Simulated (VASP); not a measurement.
# Ta (Im-3m) in VASP: notebook

The runs below take Ta through single point, with PBE.

All numbers are computed with VASP 6.6.1; they aren't measurements. Logs are shortened: lines on timing, memory, paths and dates and some standing lists are left out, and cuts for length are marked.

## 1. The cell of the first run

It takes space group Im-3m (No. 229, cubic). Conventional cell: a = 3.303 Å, b = 3.303 Å, c = 3.303 Å, α = 90.00°, β = 90.00°, γ = 90.00°. Ta (site symmetry m-3m) has 14 Ta at 2.86 to 3.30 Å within 3.8 Å.

## 2. Single point, PBE, collinear spin

File INCAR:

```
SYSTEM = Ta
  PREC = Accurate
  ENCUT = 500
  EDIFF = 1E-6
  ISMEAR = -1
  SIGMA = 0.05
  LREAL = .False.
  LASPH = .True.
  NELM = 200
  ALGO = Normal
  ISIF = 2
  LWAVE = .False.
  LCHARG = .True.
  ISPIN = 2
  MAGMOM = 0.1
  LORBIT = 11
  NUPDOWN = 0.1
  LMAXMIX = 4
  GGA = PE
  LELF = .True.
  LVHAR = .True.
  NBANDS = 16
  GGA_COMPAT = .False.
```

File KPOINTS:

```
regular mesh
0
Gamma
  12 12 12
  0 0 0
```

File POSCAR:

```
Ta
1.0
   -1.6512800000      1.6512800000      1.6512800000
    1.6512800000     -1.6512800000      1.6512800000
    1.6512800000      1.6512800000     -1.6512800000
Ta
1
Direct
    0.0000000000      0.0000000000      0.0000000000
```

Potentials or basis: VASP PAW PBE potentials, release 64 (Ta_pv).

On the command line:

```
cat potpaw_PBE.64/Ta_pv/POTCAR > POTCAR
mpirun -np 1 vasp_std > vasp.out
```

OUTCAR:

```text
SYSTEM = Ta
   PREC = Accurate
   ENCUT = 500
   EDIFF = 1E-6
   ISMEAR = -1
   LREAL = .False.
   LASPH = .True.
   NELM = 200
   ISIF = 2
   ISPIN = 2
   LORBIT = 11
   NUPDOWN = 0.1
   GGA = PE

 ion  position               nearest neighbor table
   1  0.000  0.000  0.000-

  LATTYP: Found a body centered cubic cell.
 ALAT       =     3.3025600000

  Lattice vectors:

 A1 = (  -1.6512800000,   1.6512800000,   1.6512800000)
 A2 = (   1.6512800000,  -1.6512800000,   1.6512800000)
 A3 = (   1.6512800000,   1.6512800000,  -1.6512800000)

Analysis of symmetry for initial positions (statically):
=====================================================================
 Subroutine PRICEL returns:
 Original cell was already a primitive cell.

 Routine SETGRP: Setting up the symmetry group for a
 body centered cubic supercell.

 Subroutine GETGRP returns: Found 48 space group operations
 (whereof 48 operations were pure point group operations)
 out of a pool of 48 trial point group operations.

The static configuration has the point symmetry O_h .

Analysis of symmetry for dynamics (positions and initial velocities):
=====================================================================
 Subroutine PRICEL returns:
 Original cell was already a primitive cell.

 Routine SETGRP: Setting up the symmetry group for a
 body centered cubic supercell.

 Subroutine GETGRP returns: Found 48 space group operations
 (whereof 48 operations were pure point group operations)
 out of a pool of 48 trial point group operations.

The dynamic configuration has the point symmetry O_h .

Analysis of structural, dynamic, and magnetic symmetry:
=====================================================================
 Subroutine PRICEL returns:
 Original cell was already a primitive cell.

 Routine SETGRP: Setting up the symmetry group for a
 body centered cubic supercell.

 Subroutine GETGRP returns: Found 48 space group operations
 (whereof 48 operations were pure point group operations)
 out of a pool of 48 trial point group operations.

The overall configuration has the point symmetry O_h .

 Subroutine INISYM returns: Found 48 space group operations
 (whereof 48 operations are pure point group operations),
 and found     1 'primitive' translations

----------------------------------------------------------------------------------------

                                     Primitive cell

[... 102 lines left out ...]
   EFERMI =   0.00;   METHOD = LEGACY
   ISMEAR =    -1;   SIGMA  =   0.05  broadening in eV -4-tet -1-fermi 0-gaus
   EFERMI_NEDOS =   21; number of points for ismear=-14 and -15
   IALGO  =     38    algorithm
   IMIX   =      4    mixing-type and parameters
     AMIX     =   0.40;   BMIX     =  1.00
     AMIX_MAG =   1.60;   BMIX_MAG =  1.00
  volume/ion in A,a.u.               =      18.01       121.54
  Fermi-wavevector in a.u.,A,eV,Ry     =   1.388988  2.624806 26.249534  1.929286
  Thomas-Fermi vector in A             =   2.513061
   LORBIT       =     11    0 simple, 1 ext, 2 COOP (PROOUT), +10 PAW based schemes
   GGA     = PE    functional components
   LHFCALC =     F    Hartree Fock is set to
   AEXX    =    0.0000 exact exchange contribution
   IVDW    =     0    specifies the selected vdW correction
   LEPSILON=     F    determine dielectric tensor
   LRPA    =     F    only Hartree local field effects (RPA)
 spin polarized calculation
  energy-cutoff  :      500.00
  volume of cell :       18.01
 maximum number of plane-waves:       470
 NGX is ok and might be reduce to    24

 number of electron      11.0000002 magnetization       0.1000000

 Free energy of the ion-electron system (eV)
  ---------------------------------------------------
  ext. energy  EPLUGINS =         0.00000000
  ---------------------------------------------------
  free energy    TOTEN  =       -11.80803569 eV

  energy without entropy =      -11.79450603  energy(sigma->0) =      -11.80127086

 E-fermi :   5.4536     XC(G=0): -12.6161

 val. band max:        5.4785235221   @ k =   0.3333   0.1667   0.0833
 cond. band min:       5.4692891039   @ k =   0.3333   0.1667   0.0000
 fundamental gap:     -0.0092344182
 Fermi energy:         5.4994119853

 spin component 1

 k-point     1 :       0.0000    0.0000    0.0000
  band No.  band energies     occupation
      1     -27.5870      1.00000
      2     -27.5870      1.00000
      3     -27.5870      1.00000
      4      -2.4714      1.00000
      5       6.1974      0.00000
      6       6.1974      0.00000
[... 435 lines left out ...]
      5       3.8384      1.00000
      6       6.3468      0.00000
[... 8 lines left out ...]
     15      29.7133      0.00000
     16      32.3024      0.00000

 [... further k-points ...]

 spin component 2

 k-point     1 :       0.0000    0.0000    0.0000
  band No.  band energies     occupation
      1     -27.5564      1.00000
      2     -27.5564      1.00000
      3     -27.5564      1.00000
      4      -2.3886      1.00000
      5       6.2597      0.00000
      6       6.2597      0.00000
[... 435 lines left out ...]
      5       3.9070      1.00000
      6       6.4255      0.00000
[... 8 lines left out ...]
     15      29.7928      0.00000
     16      32.3791      0.00000

 [... further k-points ...]

------------------------ aborting loop because EDIFF is reached ----------------------------------------

  FORCE on cell =-STRESS in cart. coord.  units (eV):
  Direction    XX          YY          ZZ          XY          YZ          ZX
  --------------------------------------------------------------------------------------
  -------------------------------------------------------------------------------------
  Total        0.2937348      0.2937348      0.2937348     -0.0000000     -0.0000000      0.0000000
  in kB       26.1302696     26.1302696     26.1302696     -0.0000000     -0.0000000      0.0000000
  external PRESSURE =      26.1302696 kB  Pullay stress =       0.0000000 kB

 VOLUME and BASIS-vectors are now :
 -----------------------------------------------------------------------------
  energy-cutoff  :      500.00
  volume of cell :       18.01
      direct lattice vectors                 reciprocal lattice vectors
    -1.651280000  1.651280000  1.651280000     0.000000000  0.302795407  0.302795407
     1.651280000 -1.651280000  1.651280000     0.302795407  0.000000000  0.302795407
     1.651280000  1.651280000 -1.651280000     0.302795407  0.302795407  0.000000000

 POSITION                                       TOTAL-FORCE (eV/Angst)
 -----------------------------------------------------------------------------------
      0.00000      0.00000      0.00000         0.000000     -0.000000      0.000000
 -----------------------------------------------------------------------------------
    total drift:                               -0.000000      0.000000      0.000000

  FREE ENERGIE OF THE ION-ELECTRON SYSTEM (eV)
  ---------------------------------------------------
  free  energy   TOTEN  =       -11.8080356917 eV

  energy  without entropy=      -11.7945060263  energy(sigma->0) =      -11.80127086

 total charge

# of ion       s       p       d       tot
------------------------------------------
    1        0.371   6.165   2.403   8.939

 magnetization (x)

# of ion       s       p       d       tot
------------------------------------------
    1        0.001   0.011   0.047   0.060
```

OSZICAR:

```text
N       E                     dE             d eps       ncg     rms          rms(c)
DAV:   1     0.680416870228E+02    0.68042E+02   -0.53511E+03  4632   0.636E+02
DAV:   2    -0.110641044895E+02   -0.79106E+02   -0.76223E+02  5760   0.212E+02
DAV:   3    -0.122621672770E+02   -0.11981E+01   -0.11954E+01  5104   0.239E+01
DAV:   4    -0.122641421236E+02   -0.19748E-02   -0.19748E-02  5712   0.105E+00
DAV:   5    -0.122641476702E+02   -0.55465E-05   -0.55460E-05  5264   0.496E-02    0.135E+01
DAV:   6    -0.119127495925E+02    0.35140E+00   -0.17960E-01  5088   0.433E+00    0.654E+00
DAV:   7    -0.118090076026E+02    0.10374E+00   -0.14214E-01  5512   0.368E+00    0.462E-01
DAV:   8    -0.118080209900E+02    0.98661E-03   -0.28466E-03  4744   0.426E-01    0.294E-01
DAV:   9    -0.118080684796E+02   -0.47490E-04   -0.30784E-04  5528   0.155E-01    0.629E-02
DAV:  10    -0.118080426858E+02    0.25794E-04   -0.19003E-05  5200   0.313E-02    0.255E-02
DAV:  11    -0.118080384037E+02    0.42820E-05   -0.13689E-06  4456   0.115E-02    0.141E-02
DAV:  12    -0.118080361028E+02    0.23009E-05   -0.23564E-07  2424   0.454E-03    0.399E-03
DAV:  13    -0.118080356917E+02    0.41111E-06   -0.30232E-08  2352   0.165E-03
   1 F= -.11808036E+02 E0= -.11801271E+02  d E =-.135297E-01  mag=     0.1000
```

stdout:

```text
POSCAR found type information on POSCAR Ta
 POSCAR found :  1 types and       1 ions
 scaLAPACK will be used
 LDA part: xc-table for (Slater+PW92), standard interpolation
 POSCAR, INCAR and KPOINTS ok, starting setup
 FFT: planning ... GRIDC
 FFT: planning ... GRID_SOFT
 FFT: planning ... GRID
 WAVECAR not read
 entering main loop
```

It took 22 s on 1 thread of Intel Xeon 8481C, shared host; peak memory 0.17 GiB.

What came out:

- Free energy: -11.8080 eV
- Pressure: 2.6 GPa
- Net moment: 0.10 μB per cell
- Site moments: Ta +0.06 μB
- Valence electrons inside the program's atomic spheres: Ta 8.94

Caveat: spin-orbit coupling is left out, which moves the levels of the heavy elements; the total moment is fixed, so each spin has its own Fermi level and the state may be an excited one.

## 3. Single point, PBE, collinear spin

File INCAR:

```
SYSTEM = Ta
PREC = Accurate
ENCUT = 500
EDIFF = 1E-6
ISMEAR = -1
SIGMA = 0.05
LREAL = .FALSE.
LASPH = .TRUE.
NELM = 200
ALGO = Normal
ISIF = 2
LWAVE = .FALSE.
LCHARG = .FALSE.
ISPIN = 2
MAGMOM = 0.75
LORBIT = 11
NUPDOWN = 0.75
LMAXMIX = 4
GGA = PE
NBANDS = 16
GGA_COMPAT = .FALSE.
```

File KPOINTS:

```
regular mesh
0
G
  12 12 12
  0 0 0
```

POSCAR is that of step 2.

Potentials or basis: VASP PAW PBE potentials, release 64 (Ta_pv).

On the command line:

```
cat potpaw_PBE.64/Ta_pv/POTCAR > POTCAR
mpirun -np 1 vasp_std > vasp.out
```

It took 29 s on 1 thread of Intel Xeon 8481C, shared host; peak memory 0.17 GiB.

The run converged. Its results:

* Free energy: -11.6827 eV
* Pressure: 5.8 GPa
* Net moment: 0.75 μB per cell
* Site moments: Ta +0.49 μB
* Valence electrons inside the program's atomic spheres: Ta 8.94

Caveat: the cell stands under pressure; spin-orbit coupling is left out, which moves the levels of the heavy elements; the total moment is fixed, so each spin has its own Fermi level and the state may be an excited one.

## 4. Single point, PBE, collinear spin

File INCAR:

```
SYSTEM = Ta
PREC = Accurate ; ENCUT = 500
EDIFF = 1E-6 ; ISMEAR = -1
SIGMA = 0.05 ; LREAL = .False.
LASPH = .True. ; NELM = 200
ALGO = Normal ; ISIF = 2
LWAVE = .False. ; LCHARG = .True.
ISPIN = 2 ; MAGMOM = 0.2
LORBIT = 11 ; NUPDOWN = 0.2
LMAXMIX = 4 ; GGA = PE
LELF = .True. ; LVHAR = .True.
NBANDS = 16 ; GGA_COMPAT = .False.
```

File KPOINTS:

```
regular mesh
0
Gamma
  12 12 12
  0 0 0
```

POSCAR is that of step 3.

Potentials or basis: VASP PAW PBE potentials, release 64 (Ta_pv).

On the command line:

```
cat potpaw_PBE.64/Ta_pv/POTCAR > POTCAR
mpirun -np 1 vasp_std > vasp.out
```

OUTCAR:

```text
SYSTEM = Ta
   PREC = Accurate
   ENCUT = 500
   EDIFF = 1E-6
   ISMEAR = -1
   LREAL = .False.
   LASPH = .True.
   NELM = 200
   ISIF = 2
   ISPIN = 2
   LORBIT = 11
   NUPDOWN = 0.2
   GGA = PE

 ion  position               nearest neighbor table
   1  0.000  0.000  0.000-

  LATTYP: Found a body centered cubic cell.
 ALAT       =     3.3025600000

  Lattice vectors:

 A1 = (  -1.6512800000,   1.6512800000,   1.6512800000)
 A2 = (   1.6512800000,  -1.6512800000,   1.6512800000)
[... 1119 lines left out ...]
  --------------------------------------------------------------------------------------
  -------------------------------------------------------------------------------------
  Total        0.3344806      0.3344806      0.3344806     -0.0000000     -0.0000000     -0.0000000
  in kB       29.7549621     29.7549621     29.7549621     -0.0000000     -0.0000000     -0.0000000
  external PRESSURE =      29.7549621 kB  Pullay stress =       0.0000000 kB

 VOLUME and BASIS-vectors are now :
 -----------------------------------------------------------------------------
  energy-cutoff  :      500.00
  volume of cell :       18.01
      direct lattice vectors                 reciprocal lattice vectors
    -1.651280000  1.651280000  1.651280000     0.000000000  0.302795407  0.302795407
     1.651280000 -1.651280000  1.651280000     0.302795407  0.000000000  0.302795407
     1.651280000  1.651280000 -1.651280000     0.302795407  0.302795407  0.000000000

 POSITION                                       TOTAL-FORCE (eV/Angst)
 -----------------------------------------------------------------------------------
      0.00000      0.00000      0.00000        -0.000000      0.000000     -0.000000
 -----------------------------------------------------------------------------------
    total drift:                                0.000000      0.000000      0.000000

  FREE ENERGIE OF THE ION-ELECTRON SYSTEM (eV)
  ---------------------------------------------------
  free  energy   TOTEN  =       -11.8041742431 eV

  energy  without entropy=      -11.7923238359  energy(sigma->0) =      -11.79824904

 total charge

# of ion       s       p       d       tot
------------------------------------------
    1        0.371   6.168   2.398   8.937

 magnetization (x)

# of ion       s       p       d       tot
------------------------------------------
    1        0.003   0.022   0.097   0.122
```

Wall time 37 s (1 thread of Intel Xeon 8481C, shared host); peak memory 0.17 GiB.

Results:

| Item | Value |
| --- | --- |
| Free energy | -11.8042 eV |
| Pressure | 3.0 GPa |
| Net moment | 0.20 μB per cell |
| Site moments | Ta +0.12 μB |
| Valence electrons inside the program's atomic spheres | Ta 8.94 |

Caveat: spin-orbit coupling is left out, which moves the levels of the heavy elements; the total moment is fixed, so each spin has its own Fermi level and the state may be an excited one.

## 5. Single point, PBE

File INCAR:

```
PREC     = Accurate       # precision mode
ENCUT    = 500            # plane-wave cutoff, eV
EDIFF    = 1E-6           # SCF threshold, eV
ISMEAR   = -1             # smearing method
SIGMA    = 0.05           # smearing width, eV
LREAL    = False          # projectors in reciprocal space
LASPH    = True           # aspherical terms in the spheres
NELM     = 120            # most SCF steps
ALGO     = Normal         # electronic algorithm
ISIF     = 2              # what is computed and relaxed
LWAVE    = False          # write WAVECAR
LCHARG   = True           # write CHGCAR
GGA      = PE             # functional
LELF     = True           # ELF
LVHAR    = True         
NBANDS   = 12             # bands
GGA_COMPAT= False
```

File KPOINTS:

```
Automatic mesh
0
Gamma
  12 12 12
```

POSCAR is that of step 4.

On the command line:

```
cat potpaw_PBE.64/Ta_pv/POTCAR > POTCAR
mpirun -np 1 vasp_std > vasp.out
```

Run time: 16 s. Hardware: 1 thread of Intel Xeon 8481C, shared host; peak memory 0.15 GiB.

It converged, with:

* Free energy: -11.8091 eV
* Pressure: 2.5 GPa
* Band gap on the k mesh: zero (an odd number of electrons rules out a gap without spin polarisation)

Levels at points of the mesh, in eV from the Fermi level:
| k point | band 1 | band 2 | band 3 | band 4 | band 5 | band 6 | band 7 | band 8 | band 9 | band 10 |
| --- | --- | --- | --- | --- | --- | --- | --- | --- | --- | --- |
| (0.00, 0.00, 0.00) | -33.04 | -33.04 | -33.04 | -7.90 | 0.76 | 0.76 | 0.76 | 4.03 | 4.03 | 14.73 |
| (0.50, 0.00, 0.00) | -34.22 | -33.42 | -33.05 | -4.36 | -1.52 | 1.60 | 3.91 | 4.94 | 7.82 | 11.75 |
| (0.50, 0.50, 0.50) | -33.86 | -33.86 | -33.86 | -3.79 | -3.79 | 6.86 | 6.86 | 6.86 | 8.67 | 8.67 |

Caveat: spin-orbit coupling is left out, which moves the levels of the heavy elements.

## 6. The runs side by side

| spin | fixed moment (μB) | pressure (GPa) | moment (μB) |
| --- | --- | --- | --- |
| collinear | 0.1 | 2.6 | 0.10 |
| collinear | 0.75 | 5.8 | 0.75 |
| collinear | 0.2 | 3.0 | 0.20 |
| off | - | 2.5 | - |

Alike in all rows: task single point; level PBE; potentials or basis VASP PAW PBE potentials, release 64 (Ta_pv); cell as given; k mesh 12 × 12 × 12; cutoff (eV) 500; smearing fermi-dirac 0.05 eV.

Caveats: spin-orbit coupling is left out, which moves the levels of the heavy elements; the total moment is fixed, so each spin has its own Fermi level and the state may be an excited one (at least some runs); the cell stands under pressure (at least some runs).

Absolute energies hang on the potentials; compare differences alone.

The gap in the log of VASP goes by the Fermi energy; the results here count the filled bands.